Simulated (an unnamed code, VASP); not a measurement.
# One calculation of Al2Cu, two programs

```
Al Cu
1.0
     4.04226    0.00000    0.00000
     0.00000    4.04226    0.00000
     0.00000    0.00000    2.97190
Al Cu
2 1
Cartesian
  2.0211 0.0000 1.4860
  0.0000 2.0211 1.4860
  0.0000 0.0000 0.0000
```

Alike in both runs: task single point; functional LDA; k mesh 10 × 10 × 14; occupations gaussian, width 0.15 eV; no spin polarisation.

```csv
,VASP,unnamed code
version,VASP 6.6.1,unnamed code
potentials or method,"VASP PAW LDA potentials, release 64 (Al, Cu), cutoff 520 eV","scalar-relativistic, plane waves, PAW"
valence electrons in the cell,17,25
```

VASP gave:

```
gap on the k mesh at the Fermi level (eV)                     : none
pressure (GPa)                                                : -4.5
traceless stress, the component that is largest in VASP (GPa) : -3.30
```

Q: Estimate the unnamed code's values.

A: gap on the k mesh at the Fermi level (eV): none; pressure (GPa): -4.6; traceless stress, the component that is largest in VASP (GPa): -3.31.

LDA's correlation is that of Perdew and Zunger in VASP and of Perdew and Wang (1992) in the unnamed code. A gap of «none» marks a metal or a gap that the smearing closes. VASP's potentials hold 17 valence electrons a cell and the unnamed code's 25, so a difference there can come from the potentials and not from the codes.

Run times:

|  | VASP | unnamed code |
| --- | --- | --- |
| wall time | not given | 11 s |
| run on | 1 core | 2 threads |
| processor | Intel Xeon Platinum 8259CL (Skylake/Cascade Lake) | Arm Neoverse N1 |
| launch command | `mpirun -np 1 vasp_std > vasp.out` | `dft run input.yaml --threads 2 --pin off --max-ram 4096MiB --backend cpu --events-out ev --progress --plain --runs-dir out` |

Each time is that of a single run on a shared host, so it is rough. A time includes anything else that the run computed. The unnamed code was a development build. These times show the scale of the cost.
